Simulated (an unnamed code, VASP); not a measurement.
## One calculation of KCdCO3F, two programs

File INCAR:

```
ALGO     = Normal         # electronic algorithm
EDIFF    = 1E-6           # SCF threshold, eV
EDIFFG   = -0.05          # ionic threshold
ENCUT    = 600            # plane-wave cutoff, eV
GGA      = PE             # functional
IBRION   = 2              # ionic algorithm
ISIF     = 3              # what is computed and relaxed
ISMEAR   = 0              # smearing method
LASPH    = T              # aspherical terms in the spheres
LCHARG   = F              # write CHGCAR
LREAL    = F              # projectors in reciprocal space
LWAVE    = F              # write WAVECAR
NELM     = 60             # most SCF steps
NSW      = 100            # ionic steps
PREC     = Accurate       # precision mode
SIGMA    = 0.1            # smearing width, eV
```

The input KPOINTS:

```
k-points
0
Gamma
  4 4 4
```

POSCAR

```
KCdCO3F
1.0
    5.1403211170     -0.0198695704      0.1041401027
   -2.5721778717      4.3902439635     -0.0700815736
   -0.1014272786      0.0465134527      4.4139401923
K Cd C O F
1 1 1 3 1
Direct
    0.0166181510     -0.0062896672      0.0004442762
    0.6661058923      0.3226836975      0.5000279610
    0.3214794528      0.6429797237      0.5137757153
    0.1952987717      0.3765573630      0.4976778053
    0.1966431515      0.8039719617      0.4967139823
    0.6017540996      0.8149862542      0.5016769367
    0.6595719809      0.3127268486      0.0223450008
```

Input for the unnamed code:

```yaml
crystal:
  lattice:
    - [5.140321117, -0.0198695704, 0.1041401027]
    - [-2.5721778717, 4.3902439635, -0.0700815736]
    - [-0.1014272786, 0.0465134527, 4.4139401923]
  atoms:
    - { symbol: K, position: [0.016618151, -0.0062896672, 0.0004442762] }
    - { symbol: Cd, position: [0.6661058923, 0.3226836975, 0.500027961] }
    - { symbol: C, position: [0.3214794528, 0.6429797237, 0.5137757153] }
    - { symbol: O, position: [0.1952987717, 0.376557363, 0.4976778053] }
    - { symbol: O, position: [0.1966431515, 0.8039719617, 0.4967139823] }
    - { symbol: O, position: [0.6017540996, 0.8149862542, 0.5016769367] }
    - { symbol: F, position: [0.6595719809, 0.3127268486, 0.0223450008] }
basis:
  ecutwfc: 420
kpoints:
  mp_grid: { grid: [4, 4, 4] }
hamiltonian:
  xc: pbe
scf:
  occupations: { method: gaussian, width: 0.1 }
output:
  forces: true
  stress: true
  eigenvalues: true
relax:
  adjacent_minimum: "off"
  f_tol: 0.05
  max_steps: 80
  cell: { stress_tol: 0.5 }
```

Alike in both runs: task relaxation of cell and atoms; functional PBE; k mesh 4 × 4 × 4; occupations gaussian, width 0.1 eV; no spin polarisation.

|  | VASP | unnamed code |
| --- | --- | --- |
| version | VASP 6.6.1 | unnamed code |
| potentials or method | VASP PAW PBE potentials, release 64 (K_sv, Cd, C, O, F) | scalar-relativistic, plane waves, PAW |
| plane-wave cutoff (eV) | 600 | 420 |
| valence electrons in the cell | 50 | 58 |

|  | VASP | unnamed code | unnamed code less VASP |
| --- | --- | --- | --- |
| gap on the k mesh at the Fermi level, each at its own relaxed structure (eV) | 3.03 | 3.07 | +0.039 |
| relaxed volume (Å³/atom) | 15.39 | 15.33 | -0.059 |
| relaxed length of the cell vector where the two differ most in proportion (Å) | 4.532 | 4.518 | -0.0143 |

VASP's potentials hold 50 valence electrons a cell and the unnamed code's 58, so a difference there can come from the potentials and not from the codes.

Noted on VASP's run: the standard files for N, O and F lose accuracy on very short bonds.

Time and hardware:

|  | unnamed code | VASP |
| --- | --- | --- |
| wall time | 87 s | not given |
| run on | 2 threads | 1 core |
| processor | Arm Neoverse V1 | AMD EPYC 9R45 (Zen 5) |
| launch command | `dft run input.yaml --threads 2 --pin off --max-ram 5120MiB --backend cpu --events-out ev --progress --plain --runs-dir out` | `mpirun -np 1 vasp_std > vasp.out` |

Each time is that of a single run on a shared host, so it is rough. The unnamed code's time covers its whole relaxation, of 11 steps. The unnamed code was a development build.
